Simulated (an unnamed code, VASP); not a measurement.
## Al2O3: VASP beside the unnamed code

Contents of INCAR:

```
ALGO     = Normal         # electronic algorithm
EDIFF    = 1E-6           # SCF threshold, eV
ENCUT    = 520            # plane-wave cutoff, eV
ISIF     = 2              # what is computed and relaxed
ISMEAR   = 0              # smearing method
LASPH    = True           # aspherical terms in the spheres
LCHARG   = True           # write CHGCAR
LELF     = True           # ELF
LREAL    = False          # projectors in reciprocal space
LVHAR    = True         
LWAVE    = False          # write WAVECAR
NBANDS   = 20             # bands
NELM     = 100            # most SCF steps
PREC     = Accurate       # precision mode
SIGMA    = 0.01           # smearing width, eV
```

The input KPOINTS:

```
k-points
0
Gamma
  3 3 1
```

POSCAR

```
Al2O3
1.0
    2.8499507907     -0.0041304878     -0.0009571202
   -1.4285409599      2.4740309093      0.0007106680
   -0.0030971423      0.0008649116      9.2545849533
Al O
2 3
Direct
    0.0182400758      0.0227454339      0.1470575918
    0.0019783599     -0.0054740696      0.8519844327
    0.3489249260      0.6878702032      0.2186604888
    0.6680761589      0.3421231832     -0.0008462793
    0.3343101835      0.6631336267      0.7813178489
```

Input for the unnamed code:

```yaml
crystal:
  lattice:
    - [2.849950790666013, -0.004130487760224862, -0.000957120217126622]
    - [-1.4285409599086236, 2.474030909254615, 0.0007106679584343176]
    - [-0.003097142298174228, 0.0008649115635448413, 9.254584953349665]
  atoms:
    - { symbol: Al, position: [0.01824007580698752, 0.02274543386692746, 0.1470575917696423] }
    - { symbol: Al, position: [0.001978359864582635, -0.0054740696389627, 0.8519844326935748] }
    - { symbol: O, position: [0.3489249259524227, 0.6878702031636648, 0.2186604888031828] }
    - { symbol: O, position: [0.6680761588802429, 0.34212318316890444, -0.0008462792906534973] }
    - { symbol: O, position: [0.33431018349609426, 0.6631336267487488, 0.78131784888039] }
basis:
  ecutwfc: 530.0
kpoints:
  mp_grid:
    grid: [3, 3, 1]
hamiltonian:
  xc: lda
scf:
  max_iter: 150
  convergence:
    dr2_threshold: 1.0e-09
  occupations:
    method: fixed
output:
  forces: true
  stress: true
```

Alike in both runs: task single point; functional LDA; k mesh 3 × 3 × 1; no spin polarisation.

|  | VASP | unnamed code |
| --- | --- | --- |
| version | VASP 6.6.1 | unnamed code |
| potentials or method | VASP PAW LDA potentials, release 64 (Al, O), cutoff 520 eV | plane waves, PAW |
| occupations | gaussian, width 0.01 eV | fixed |
| valence electrons in the cell | 24 | 24 |

|  | VASP | unnamed code | unnamed code less VASP |
| --- | --- | --- | --- |
| pressure (GPa) | 0.0 | -0.7 | -0.71 |
| traceless stress, the component that is largest in VASP (GPa) | -0.52 | -0.51 | +0.008 |
| rms of the force components (eV/Å) | 0.062 | 0.065 | +0.0027 |

LDA's correlation is that of Perdew and Zunger in VASP and of Perdew and Wang (1992) in the unnamed code. Atom by atom the forces differ by 0.014 eV/Å (rms over components). The unnamed code's warnings: stress scf threshold loose.

The k mesh is coarse, so the values compare programs but aren't converged.
